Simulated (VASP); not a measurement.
# BeTe (P6_3/mmc) in VASP: notebook

BeTe is run at these levels: HSE06, PBE0; tasks: single point.

All numbers are computed with VASP 6.6.1; they aren't measurements. Logs are shortened: lines on timing, memory, paths and dates and some standing lists are left out, and cuts for length are marked.

## Step 1: The cell of the first run

The structure is hexagonal, space group P6_3/mmc (No. 194). The conventional cell has a = 4.031 Å, b = 4.031 Å, c = 8.144 Å, α = 90.00°, β = 90.00°, γ = 120.00°. Within 3.1 Å of Be (site symmetry -6m2) lie 3 Te at 2.33 Å. Te (site symmetry -6m2) has 3 Be at 2.33 Å within 3.1 Å.

## Step 2: Single point, HSE06

File POSCAR:

```
BeTe
1.0
    4.0308527429      0.0000000000      0.0000000000
   -2.0154263714      3.4908208742      0.0000000000
    0.0000000000      0.0000000000      8.1440445297
Be Te
2 2
Direct
    0.3333333333      0.6666666667      0.2500000000
    0.6666666667      0.3333333333      0.7500000000
    0.6666666667      0.3333333333      0.2500000000
    0.3333333333      0.6666666667      0.7500000000
```

File INCAR.step1:

```
PREC = Accurate
ENCUT = 520
EDIFF = 1E-5
ISMEAR = 0
SIGMA = 0.01
LREAL = False
LASPH = True
NELM = 80
ALGO = Normal
ISIF = 2
LWAVE = True
LCHARG = False
NBANDS = 16
GGA = PE
```

File INCAR.step2:

```
PREC = Accurate
ENCUT = 520
EDIFF = 1E-6
ISMEAR = 0
SIGMA = 0.01
LREAL = False
LASPH = True
NELM = 80
ALGO = Normal
ISIF = 2
LWAVE = False
LCHARG = False
GGA = PE
LHFCALC = True
HFSCREEN = 0.2079
PRECFOCK = Normal
NBANDS = 16
ISTART = 1
```

File KPOINTS:

```
regular mesh
0
Gamma
  6 6 2
```

Potentials or basis: VASP PAW PBE potentials, release 64 (Be, Te).

The run is started by

```bash
$ cat potpaw_PBE.64/Be/POTCAR potpaw_PBE.64/Te/POTCAR > POTCAR
$ cp INCAR.step1 INCAR
$ mpirun -np 1 vasp_std > vasp.out
$ cp INCAR.step2 INCAR
$ mpirun -np 1 vasp_std > vasp.out
```

OUTCAR:

```text
PREC = Accurate
   ENCUT = 520
   EDIFF = 1E-6
   ISMEAR = 0
   LREAL = False
   LASPH = True
   NELM = 80
   ISIF = 2
   GGA = PE
   LHFCALC = True
   HFSCREEN = 0.2079
   PRECFOCK = Normal
   ISTART = 1

 ion  position               nearest neighbor table
   1  0.333  0.667  0.250-   3 2.33   3 2.33   3 2.33
   2  0.667  0.333  0.750-   4 2.33   4 2.33   4 2.33
   3  0.667  0.333  0.250-   1 2.33   1 2.33   1 2.33
   4  0.333  0.667  0.750-   2 2.33   2 2.33   2 2.33

  LATTYP: Found a hexagonal cell.
 ALAT       =     4.0308527429
 C/A-ratio  =     2.0204272022

  Lattice vectors:

 A1 = (   4.0308527429,   0.0000000000,   0.0000000000)
 A2 = (  -2.0154263714,   3.4908208742,   0.0000000000)
 A3 = (   0.0000000000,   0.0000000000,   8.1440445297)

Analysis of symmetry for initial positions (statically):
=====================================================================
 Subroutine PRICEL returns:
 Original cell was already a primitive cell.

 Routine SETGRP: Setting up the symmetry group for a
 hexagonal supercell.

 Subroutine GETGRP returns: Found 24 space group operations
 (whereof 12 operations were pure point group operations)
 out of a pool of 24 trial point group operations.

The static configuration has the point symmetry D_3d.
 The point group associated with its full space group is D_6h.

Analysis of symmetry for dynamics (positions and initial velocities):
=====================================================================
 Subroutine PRICEL returns:
 Original cell was already a primitive cell.

 Routine SETGRP: Setting up the symmetry group for a
 hexagonal supercell.

 Subroutine GETGRP returns: Found 24 space group operations
 (whereof 12 operations were pure point group operations)
 out of a pool of 24 trial point group operations.

The dynamic configuration has the point symmetry D_3d.
 The point group associated with its full space group is D_6h.

 Subroutine INISYM returns: Found 24 space group operations
 (whereof 12 operations are pure point group operations),
 and found     1 'primitive' translations

----------------------------------------------------------------------------------------

                                     Primitive cell

  volume of cell :     114.5947

  direct lattice vectors                    reciprocal lattice vectors
     4.030852743  0.000000000  0.000000000     0.248086463  0.143232786  0.000000000
    -2.015426371  3.490820874  0.000000000     0.000000000  0.286465572  0.000000000
     0.000000000  0.000000000  8.144044530     0.000000000  0.000000000  0.122789113

  length of vectors
     4.030852743  4.030852743  8.144044530     0.286465572  0.286465572  0.122789113

  position of ions in fractional coordinates (direct lattice)
     0.333333333  0.666666667  0.250000000
     0.666666667  0.333333333  0.750000000
     0.666666667  0.333333333  0.250000000
     0.333333333  0.666666667  0.750000000

  ion indices of the primitive-cell ions
   primitive index   ion index
                 1           1
                 2           2
                 3           3
                 4           4

----------------------------------------------------------------------------------------

 KPOINTS: regular mesh

Automatic generation of k-mesh.
 Grid dimensions read from file:
 generate k-points for:    6    6    2

 Generating k-lattice:

  Cartesian coordinates                     Fractional coordinates (reciprocal lattice)
     0.041347744  0.023872131  0.000000000     0.166666667  0.000000000  0.000000000
     0.000000000  0.047744262  0.000000000     0.000000000  0.166666667  0.000000000
     0.000000000  0.000000000  0.061394556     0.000000000  0.000000000  0.500000000

  Length of vectors
     0.047744262  0.047744262  0.061394556

  Shift w.r.t. Gamma in fractional coordinates (k-lattice)
     0.000000000  0.000000000  0.000000000

 Subroutine IBZKPT returns following result:
 ===========================================

 Found     14 irreducible k-points:

 Following reciprocal coordinates:
            Coordinates               Weight
  0.000000  0.000000  0.000000      1.000000
  0.166667 -0.000000  0.000000      6.000000
  0.333333  0.000000  0.000000      6.000000
  0.500000 -0.000000  0.000000      3.000000
  0.166667  0.166667  0.000000      6.000000
  0.333333  0.166667  0.000000     12.000000
  0.333333  0.333333  0.000000      2.000000
  0.000000  0.000000  0.500000      1.000000
  0.166667 -0.000000  0.500000      6.000000
  0.333333  0.000000  0.500000      6.000000
  0.500000 -0.000000  0.500000      3.000000
  0.166667  0.166667  0.500000      6.000000
  0.333333  0.166667  0.500000     12.000000
  0.333333  0.333333  0.500000      2.000000
   k-points           NKPTS =     14   k-points in BZ     NKDIM =     72   number of bands    NBANDS=     16
   number of dos      NEDOS =    301   number of ions     NIONS =      4
   total plane-waves  NPLWV =  57600
   dimension x,y,z NGX =    30 NGY =   30 NGZ =   64
   dimension x,y,z NGXF=    60 NGYF=   60 NGZF=  128
   ions per type =               2   2
   NGX,Y,Z   is equivalent  to a cutoff of  12.37, 12.37, 13.06 a.u.
   NGXF,Y,Z  is equivalent  to a cutoff of  24.75, 24.75, 26.13 a.u.
 SYSTEM =  unknown system
   PREC   = accura    normal or accurate (medium, high low for compatibility)
   ISTART =      1    job   : 0-new  1-cont  2-samecut
   ICHARG =      0    charge: 1-file 2-atom 10-const
   ISPIN  =      1    spin polarized calculation?
   LNONCOLLINEAR =      F non collinear calculations
   LSORBIT =      F    spin-orbit coupling
   LASPH  =      T    aspherical Exc in radial PAW
   ENCUT  =  520.0 eV  38.22 Ry    6.18 a.u.   7.49  7.49 15.14*2*pi/ulx,y,z
   NELM   =     80;   NELMIN=  2; NELMDL=  0     # of ELM steps
   EDIFF  = 0.1E-05   stopping-criterion for ELM
   LREAL  =      F    real-space projection
   EDIFFG = 0.1E-04   stopping-criterion for IOM
   NSW    =      0    number of steps for IOM
   IBRION =     -1    ionic relax: 0-MD 1-quasi-New 2-CG
   NFREE  =      0    steps in history (QN), initial steepest desc. (CG)
   ISIF   =      2    stress and relaxation
   ISYM   =      3    0-nonsym 1-usesym 2-fastsym
   POTIM  = 0.5000    time-step for ionic-motion
   TEBEG  =    0.0;   TEEND  =   0.0 temperature during run
   PSTRESS=    0.0 pullay stress
   NELECT =      16.0000    total number of electrons
   NUPDOWN=      -1.0000    fix difference up-down
   EMIN   =  10.00;   EMAX   =-10.00  energy-range for DOS
   EFERMI =   0.00;   METHOD = LEGACY
   ISMEAR =     0;   SIGMA  =   0.01  broadening in eV -4-tet -1-fermi 0-gaus
   EFERMI_NEDOS =   21; number of points for ismear=-14 and -15
   IALGO  =     38    algorithm
   IMIX   =      1    mixing-type and parameters
     AMIX     =   0.40;   BMIX     =  1.00
     AMIX_MAG =   1.60;   BMIX_MAG =  1.00
  volume/ion in A,a.u.               =      28.65       193.33
  Fermi-wavevector in a.u.,A,eV,Ry     =   0.849298  1.604940  9.813972  0.721307
  Thomas-Fermi vector in A             =   1.965096
   LORBIT       =      0    0 simple, 1 ext, 2 COOP (PROOUT), +10 PAW based schemes
   GGA     = PE    functional components
   LHFCALC =     T    Hartree Fock is set to
   PRECFOCK=normal    Normal, Fast or Accurate (Low or Medium for compatibility)
   ENCUT4O =  -1.0   cutoff for four orbital integrals eV
   NKREDX  =     1    reduce k-point grid by
   NKREDY  =     1    reduce k-point grid by
   NKREDZ  =     1    reduce k-point grid by
   AEXX    =    0.2500 exact exchange contribution
   HFSCREEN=    0.2079 screening length (either q_TF or 0.3 A-1)
   HFSCREENC=   0.2079 screening length for correlation (either q_TF or 0.3 A-1)
   ENCUTFOCK=  -1.0 apply spherical cutoff to Coloumb kernel
   IVDW    =     0    specifies the selected vdW correction
   LEPSILON=     F    determine dielectric tensor
   LRPA    =     F    only Hartree local field effects (RPA)
 non-spin polarized calculation
 Gauss-broadening in eV      SIGMA  =   0.01
  energy-cutoff  :      520.00
  volume of cell :      114.59
 maximum number of plane-waves:      3114
 NGX is ok and might be reduce to    30

 number of electron      16.0000001 magnetization

 Free energy of the ion-electron system (eV)
  ---------------------------------------------------
  ext. energy  EPLUGINS =         0.00000000
  ---------------------------------------------------
  free energy    TOTEN  =       -16.49556967 eV

  energy without entropy =      -16.49556967  energy(sigma->0) =      -16.49556967

 E-fermi :   1.8725     XC(G=0):  -6.6517

 val. band max:        1.7965257910   @ k =   0.3333   0.1667   0.0000
 cond. band min:       5.3759912957   @ k =   0.3333   0.3333   0.5000
 fundamental gap:      3.5794655047
 Fermi energy:         1.8725042366

 k-point     1 :       0.0000    0.0000    0.0000
  band No.  band energies     occupation
      1     -10.3479      2.00000
      2     -10.0160      2.00000
      3      -1.4904      2.00000
      4       1.0480      2.00000
      5       1.0562      2.00000
      6       1.0562      2.00000
[... 8 lines left out ...]
     15       8.1313      0.00000
     16       9.3696      0.00000

 k-point     2 :       0.1667   -0.0000    0.0000
  band No.  band energies     occupation
      1     -10.1270      2.00000
      2      -9.8152      2.00000
      3      -1.1608      2.00000
      4      -0.3799      2.00000
      5      -0.1684      2.00000
      6       0.5712      2.00000
[... 8 lines left out ...]
     15       8.7765      0.00000
     16       9.0909      0.00000

 k-point     3 :       0.3333    0.0000    0.0000
  band No.  band energies     occupation
      1      -9.5809      2.00000
      2      -9.3464      2.00000
      3      -2.4042      2.00000
      4      -2.1999      2.00000
      5      -0.2562      2.00000
      6      -0.1561      2.00000
[... 8 lines left out ...]
     15      10.8147      0.00000
     16      10.9878      0.00000
[... 172 lines left out ...]
 k-point    13 :       0.3333    0.1667    0.5000
  band No.  band energies     occupation
      1      -9.1539      2.00000
      2      -9.1539      2.00000
      3      -2.8558      2.00000
      4      -2.8558      2.00000
      5      -1.0615      2.00000
      6      -1.0615      2.00000
[... 8 lines left out ...]
     15      10.7202      0.00000
     16      10.7202      0.00000

 k-point    14 :       0.3333    0.3333    0.5000
  band No.  band energies     occupation
      1      -8.9820      2.00000
      2      -8.9820      2.00000
      3      -2.7202      2.00000
      4      -2.7202      2.00000
      5      -2.0398      2.00000
      6      -2.0398      2.00000
[... 8 lines left out ...]
     15      10.6942      0.00000
     16      10.6942      0.00000

------------------------ aborting loop because EDIFF is reached ----------------------------------------

  FORCE on cell =-STRESS in cart. coord.  units (eV):
  Direction    XX          YY          ZZ          XY          YZ          ZX
  --------------------------------------------------------------------------------------
  -------------------------------------------------------------------------------------
  Total       -0.4713944     -0.4713944      0.0480802     -0.0000000     -0.0000000      0.0000000
  in kB       -6.5906823     -6.5906823      0.6722209     -0.0000000     -0.0000000      0.0000000
  external PRESSURE =      -4.1697146 kB  Pullay stress =       0.0000000 kB

 VOLUME and BASIS-vectors are now :
 -----------------------------------------------------------------------------
  energy-cutoff  :      520.00
  volume of cell :      114.59
      direct lattice vectors                 reciprocal lattice vectors
     4.030852743  0.000000000  0.000000000     0.248086463  0.143232786  0.000000000
    -2.015426371  3.490820874  0.000000000     0.000000000  0.286465572  0.000000000
     0.000000000  0.000000000  8.144044530     0.000000000  0.000000000  0.122789113

 POSITION                                       TOTAL-FORCE (eV/Angst)
 -----------------------------------------------------------------------------------
     -0.00000      2.32721      2.03601         0.000000     -0.000000     -0.000000
      2.01543      1.16361      6.10803        -0.000000      0.000000     -0.000000
      2.01543      1.16361      2.03601         0.000000     -0.000000     -0.000000
     -0.00000      2.32721      6.10803        -0.000000      0.000000      0.000000
 -----------------------------------------------------------------------------------
    total drift:                               -0.000000      0.000000     -0.000000

  FREE ENERGIE OF THE ION-ELECTRON SYSTEM (eV)
  ---------------------------------------------------
  free  energy   TOTEN  =       -16.4955696696 eV

  energy  without entropy=      -16.4955696696  energy(sigma->0) =      -16.49556967
```

Run time: 19 min. Hardware: 1 thread of AMD EPYC 9R45 (Zen 5), shared host; peak memory 0.34 GiB.

What came out:

```yaml
Free_energy: -16.4956 eV
Pressure: -0.4 GPa
Band_gap_on_the_k_mesh: 3.58 eV (least direct gap 3.71 eV)
```

Stress tensor (GPa, compression positive):
```
-0.66  0.00  0.00
 0.00 -0.66  0.00
 0.00  0.00  0.07
```

Caveat: the PAW data sets were made with another functional, which shifts forces and pressure a little; spin-orbit coupling is left out, which moves the levels of the heavy elements.

(Continued in part 2 of 2.)
